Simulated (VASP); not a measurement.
Co:

```
Co
1.0
     2.48736    0.00000    0.00000
    -1.24368    2.15412    0.00000
     0.00000    0.00000    4.06329
Co
2
Direct
  0.33333 0.66667 0.74014
  0.66667 0.33333 0.25986
```

Program: VASP 6.6.1. Alike in all runs: task single point; potentials or basis VASP PAW PBE potentials, release 64 (Co_sv); cell as given; cutoff (eV) 690; smearing fermi-dirac 0.05 eV.

Order these runs on this cell by their pressure, lowest first.
A. level PBE; spin collinear, ferromagnetic start; k mesh 12 × 12 × 7
B. level PBEsol; spin non-collinear, typed start; k mesh 9 × 9 × 5
C. level PBE; spin collinear, ferromagnetic start; fixed moment (μB) 4.0; k mesh 10 × 10 × 6

B (-11.8 GPa), A (-0.6 GPa), C (7.0 GPa).

Caveats: the cell stands under tension (at least some runs); the PAW data sets were made with another functional, which shifts forces and pressure a little (at least some runs); the cell stands under pressure (at least some runs); the total moment is fixed, so each spin has its own Fermi level and the state may be an excited one (at least some runs).

Wall-clock times with 2 atoms in the input: PBE single point (2 runs), 2.3 to 3.3 min each; PBEsol single point, 61 min. They ran on one MPI rank of various AMD EPYC and Intel Xeon processors. Launch command of the longest: `mpirun -np 1 vasp_ncl > vasp.out`. Each time covers all that its run computed. The hosts were shared, so the times are rough.
